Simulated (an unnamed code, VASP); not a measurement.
# Two plane-wave programs on Ge3PdRu

The input INCAR:

```
SYSTEM = Ge3PdRu
ALGO = Normal
EDIFF = 1E-6
EDIFFG = -0.04
ENCUT = 600
GGA = PE
IBRION = 2
ISIF = 3
ISMEAR = 0
LASPH = .TRUE.
LCHARG = .FALSE.
LREAL = .FALSE.
LWAVE = .FALSE.
NELM = 100
NSW = 90
PREC = Accurate
SIGMA = 0.1
```

The input KPOINTS:

```
k-points
0
G
  4 4 4
  0 0 0
```

File POSCAR:

```
Ge3PdRu
1.0
    4.4080998900      0.0000000000      0.0000000000
    0.0000000000      4.4080998900      0.0000000000
    0.0000000000      0.0000000000      5.3530291900
Ge Ru Pd
3 1 1
Direct
    0.0000000000      0.0000000000      0.5000000000
    0.0000000000      0.5000000000      0.0000000000
    0.5000000000      0.0000000000      0.0000000000
    0.0000000000      0.0000000000      0.0000000000
    0.5000000000      0.5000000000      0.0000000000
```

Input for the unnamed code:

```yaml
crystal:
  lattice:
    - [4.40809989, 0.0, 0.0]
    - [0.0, 4.40809989, 0.0]
    - [0.0, 0.0, 5.35302919]
  atoms:
    - { symbol: Ge, position: [0.0, 0.0, 0.5] }
    - { symbol: Ge, position: [0.0, 0.5, 0.0] }
    - { symbol: Ge, position: [0.5, 0.0, 0.0] }
    - { symbol: Ru, position: [0.0, 0.0, 0.0] }
    - { symbol: Pd, position: [0.5, 0.5, 0.0] }
basis:
  ecutwfc: 420
kpoints:
  mp_grid: { grid: [4, 4, 4] }
hamiltonian:
  xc: pbe
scf:
  occupations: { method: gaussian, width: 0.1 }
  lower_state_search: "off"
output:
  forces: true
  stress: true
  eigenvalues: true
relax:
  adjacent_minimum: "off"
  f_tol: 0.04
  max_steps: 70
  cell: { stress_tol: 0.4 }
```

Alike in both runs: task relaxation of cell and atoms; functional PBE; k mesh 4 × 4 × 4; occupations gaussian, width 0.1 eV; no spin polarisation.

|  | VASP | unnamed code |
| --- | --- | --- |
| version | VASP 6.6.1 | unnamed code |
| potentials or method | VASP PAW PBE potentials, release 64 (Ge_d, Ru_pv, Pd) | scalar-relativistic, plane waves, PAW |
| plane-wave cutoff (eV) | 600 | 420 |
| valence electrons in the cell | 66 | 76 |

The unnamed code gave:

```
gap on the k mesh at the Fermi level, each at its own relaxed structure (eV)  : none
relaxed volume (Å³/atom)                                                      : 23.46
relaxed length of the cell vector where the two differ most in proportion (Å) : 4.958
```

Which values does VASP return?

gap on the k mesh at the Fermi level, each at its own relaxed structure (eV): none; relaxed volume (Å³/atom): 23.48; relaxed length of the cell vector where the two differ most in proportion (Å): 4.961.

A gap of «none» marks a metal or a gap that the smearing closes. VASP's potentials hold 66 valence electrons a cell and the unnamed code's 76, so a difference there can come from the potentials and not from the codes.

How long it took:

- unnamed code: 48 s of wall time on 1 thread of an Intel Xeon Platinum 8259CL (Skylake/Cascade Lake), started by `dft run input.yaml --threads 1 --pin off --max-ram 2560MiB --backend cpu --events-out ev --progress --plain --runs-dir out`.

Each run was timed once on a shared host, so it is rough. The unnamed code's time covers its whole relaxation, of 8 steps. The unnamed code was a development build. These times show the scale of the cost.
